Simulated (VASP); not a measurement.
Here is a VASP 6.6.1 calculation.

Contents of INCAR:

```
SYSTEM = SiF2
ALGO = Normal ; EDIFF = 1E-7
EDIFFG = -0.01 ; ENCUT = 600
GGA = PE ; IBRION = 2
ISIF = 3 ; ISMEAR = 0
LASPH = .TRUE. ; LCHARG = .FALSE.
LREAL = .FALSE. ; LWAVE = .FALSE.
NELM = 60 ; NSW = 100
PREC = Accurate ; SIGMA = 0.02
```

Contents of KPOINTS:

```
k-points
0
G
  6 6 6
  0 0 0
```

The input POSCAR:

```
SiF2
1.0
    4.6810656673      0.0000000000      0.0000000000
    0.0000000000      4.6810656673      0.0000000000
    0.0000000000      0.0000000000      5.1971609859
Si F
2 4
Direct
    0.0000000000      0.5000000000      0.0262421909
    0.5000000000      0.0000000000      0.9737578091
    0.0000000000      0.0000000000      0.0000000000
    0.5000000000      0.5000000000      0.0000000000
    0.0000000000      0.5000000000      0.7158682912
    0.5000000000      0.0000000000      0.2841317088
```

Potentials or basis: VASP PAW PBE potentials, release 64 (Si, F).

Run with:

```sh
$ cat potpaw_PBE.64/Si/POTCAR potpaw_PBE.64/F/POTCAR > POTCAR
$ mpirun -np 1 vasp_std > vasp.out
```

Problem. What does it give for the relaxed cell?

Solution. a = 4.673 Å, b = 4.673 Å, c = 5.078 Å, α = 90.00°, β = 90.00°, γ = 90.00°.

Problem. Estimate the space group after relaxing (to 0.1 Å).

Solution. P4/nmm (No. 129).

Forces in eV/Å, atoms in the order of the input:
```
Si   0.000  0.000 -0.005
Si   0.000  0.000  0.005
F    0.000  0.000  0.000
F    0.000  0.000  0.000
F    0.000  0.000 -0.004
F    0.000  0.000  0.004
```

Run time: the PBE cell relaxation behind this (6 atoms in its input) took 26 min on one MPI rank of AMD EPYC 7R13. The host was shared, so the time is rough.
